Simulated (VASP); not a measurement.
Write the native input for VASP 6.6.1 that does the following.

- Task: single point
- Functional: PBE
- Potentials or basis: VASP PAW PBE potentials, release 64 (Li_sv)
- Cutoff: 750 eV
- k mesh: 9 × 9 × 9
- Occupations: gaussian, width 0.0102 eV
- Spin: collinear spin
- Starting moments: [-0.02] μB
- Dipole correction: no
- Further INCAR settings: ALGO = Normal; EDIFF = 1e-06; NBANDS = 12

The structure of Li lies in POSCAR:

```
Li
1.0
   -1.7643408200      1.7643408200      1.7643408200
    1.7643408200     -1.7643408200      1.7643408200
    1.7643408200      1.7643408200     -1.7643408200
Li
1
Direct
    0.0000000000      0.0000000000      0.0000000000
```

These files were run (other wordings do the same):

INCAR

```
SYSTEM = Li
ALGO = Normal
EDIFF = 1E-6
ENCUT = 750
GGA = PE
GGA_COMPAT = .False.
ISIF = 2
ISMEAR = 0
ISPIN = 2
LASPH = .True.
LCHARG = .False.
LORBIT = 11
LREAL = .False.
LWAVE = .False.
MAGMOM = -0.02
NBANDS = 12
NELM = 200
PREC = Accurate
SIGMA = 0.0102
```

KPOINTS

```
k-points
0
Gamma
  9 9 9
  0 0 0
```

Potentials or basis: VASP PAW PBE potentials, release 64 (Li_sv).

Run with:

```bash
$ cat potpaw_PBE.64/Li_sv/POTCAR > POTCAR
$ mpirun -np 1 vasp_std > vasp.out
```

Results of the run:

The pressure is -1.1 GPa, the net moment is -0.05 μB per cell and the valence electrons inside the program's atomic spheres are Li 2.07.

Caveat: a moment this small can come from the mesh or the smearing.

Run time: 19 s on 1 thread of Intel(R) Xeon(R) Processor (Emerald Rapids), with other jobs on the host, peak memory 0.17 GiB.
